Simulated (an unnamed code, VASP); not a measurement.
# Si11O20: VASP beside the unnamed code

```
CELL_PARAMETERS angstrom
7.19368 0.00000 0.00000
0.00000 7.19368 0.00000
0.00000 0.00000 12.12717
ATOMIC_POSITIONS crystal
Si 0.98763 0.00208 0.00068
Si 0.22591 0.99703 0.80004
Si 0.51527 0.29125 0.71271
Si 0.00289 0.21329 0.21296
Si 0.30136 0.50239 0.28301
Si 0.48354 0.50085 0.50295
Si 0.71015 0.50236 0.29806
Si 0.00283 0.79152 0.21319
Si 0.51460 0.70244 0.71550
Si 0.81326 0.99772 0.77797
Si 0.03734 0.00221 0.45057
O 0.97738 0.18447 0.08071
O 0.67509 0.50231 0.43027
O 0.30835 0.50219 0.41730
O 0.97691 0.82000 0.08096
O 0.02777 0.99568 0.73370
O 0.01368 0.00249 0.27041
O 0.82396 0.31783 0.26206
O 0.82399 0.68704 0.26242
O 0.19618 0.31841 0.23693
O 0.19622 0.68653 0.23713
O 0.47761 0.68307 0.58305
O 0.18264 0.00151 0.93245
O 0.81565 0.00214 0.91356
O 0.47820 0.31569 0.58064
O 0.51153 0.50242 0.23337
O 0.52994 0.49582 0.77008
O 0.34196 0.81049 0.77246
O 0.34290 0.18073 0.76803
O 0.70874 0.81130 0.73667
O 0.70955 0.18167 0.73223
```

Alike in both runs: functional PBE; k mesh 2 × 2 × 1; occupations gaussian, width 0.02 eV; no spin polarisation.

The unnamed code relaxed the structure, and its values are those at the end. VASP's run is a single point on that final structure, the one shown.

|  | VASP | unnamed code |
| --- | --- | --- |
| version | VASP 6.6.1 | unnamed code |
| potentials or method | VASP PAW PBE potentials, release 64 (Si, O) | scalar-relativistic, plane waves, PAW |
| plane-wave cutoff (eV) | 520 | 420 |
| valence electrons in the cell | 164 | 164 |

|  | VASP | unnamed code | unnamed code less VASP |
| --- | --- | --- | --- |
| rms of the force components (eV/Å) | 0.013 | 0.002 | -0.0107 |

The k mesh is coarse, so the values compare programs but aren't converged.

Run times:

|  | VASP | unnamed code |
| --- | --- | --- |
| wall time | not given | 196 s |
| run on | 1 core | 2 threads |
| processor | virtual AMD Turin | Arm Neoverse V1 |
| launch command | `mpirun -np 1 vasp_std > vasp.out` | `dft run input.yaml --threads 2 --pin off --max-ram 5120MiB --backend cpu --events-out ev --progress --plain --runs-dir out` |

Each time is that of a single run on a host shared with other jobs, which can slow it. The unnamed code's time covers its whole relaxation, of 19 steps. The unnamed code was a development build.
